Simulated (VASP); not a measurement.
## BaSr3: single point with LDA

The system is BaSr3.

```
Ba Sr
1.0
     0.00000    4.63474    4.63474
     4.63474    0.00000    4.63474
     4.63474    4.63474    0.00000
Ba Sr
1 3
Direct
  0.00000 0.00000 0.00000
  0.50000 0.50000 0.50000
  0.25000 0.25000 0.25000
  0.75000 0.75000 0.75000
```

- Program: VASP 6.6.1
- Task: single point
- Functional: LDA
- Potentials or basis: VASP PAW LDA potentials, release 64 (Ba_sv, Sr_sv)
- Cutoff: 500 eV
- k mesh: 4 × 4 × 4
- Occupations: methfessel-paxton, width 0.1 eV
- Spin: no spin polarisation
- Dipole correction: no
- Further INCAR settings: ALGO = Normal; EDIFF = 1e-06; NBANDS = 28

```
Pressure               : -0.1 GPa
Band gap on the k mesh : zero (bands 20 and 21 overlap by 0.23 eV)
```

Levels at points of the mesh, in eV from the Fermi level:
| k point | band 17 | band 18 | band 19 | band 20 | band 21 | band 22 | band 23 | band 24 |
| --- | --- | --- | --- | --- | --- | --- | --- | --- |
| (0.00, 0.00, 0.00) | -3.55 | -0.43 | -0.43 | 0.21 | 0.21 | 0.21 | 0.75 | 0.75 |
| (0.50, 0.00, 0.00) | -1.93 | -1.89 | 0.02 | 0.02 | 0.49 | 0.49 | 0.62 | 0.63 |
| (0.50, 0.50, 0.00) | -1.61 | -1.41 | -1.23 | -0.76 | 0.84 | 0.84 | 0.98 | 1.00 |

Run time: 29 s on 1 thread of Intel Xeon 8481C, on a shared host, peak memory 0.27 GiB.

Caveat: spin-orbit coupling is left out, which moves the levels of the heavy elements.
